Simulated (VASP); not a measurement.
Here is a VASP 6.6.1 calculation.

INCAR

```
SYSTEM = Bi
PREC = Accurate
ENCUT = 500
EDIFF = 1E-6
ISMEAR = 1
SIGMA = 0.1
LREAL = .FALSE.
LASPH = .TRUE.
NELM = 120
ALGO = Normal
ISIF = 2
LWAVE = .FALSE.
LCHARG = .FALSE.
GGA = PS
IVDW = 12
NBANDS = 14
GGA_COMPAT = .FALSE.
```

KPOINTS

```
Automatic mesh
0
G
  14 14 14
  0 0 0
```

File POSCAR:

```
Bi
1.0
   -1.9224256033      1.9224256033      1.9224256033
    1.9224256033     -1.9224256033      1.9224256033
    1.9224256033      1.9224256033     -1.9224256033
Bi
1
Direct
    0.0000000000      0.0000000000      0.0000000000
```

Potentials or basis: VASP PAW PBE potentials, release 64 (Bi_d).

Command:

```console
$ cat potpaw_PBE.64/Bi_d/POTCAR > POTCAR
$ mpirun -np 1 vasp_std > vasp.out
```

Problem. Predict the dispersion energy per atom.

Solution. -0.576 eV.

Problem. Estimate the pressure.

Solution. 0.0 GPa.

Problem. Estimate the band gap on the k mesh.

Solution. Zero (an odd number of electrons rules out a gap without spin polarisation).

Caveat: the PAW data sets were made with another functional, which shifts forces and pressure a little; spin-orbit coupling is left out, which moves the levels of the heavy elements.

Run time: the PBEsol+D3(BJ) single point behind this took 17 s of wall time on one MPI rank of Intel Xeon (Emerald Rapids). The host was shared with other jobs, which can slow a run.
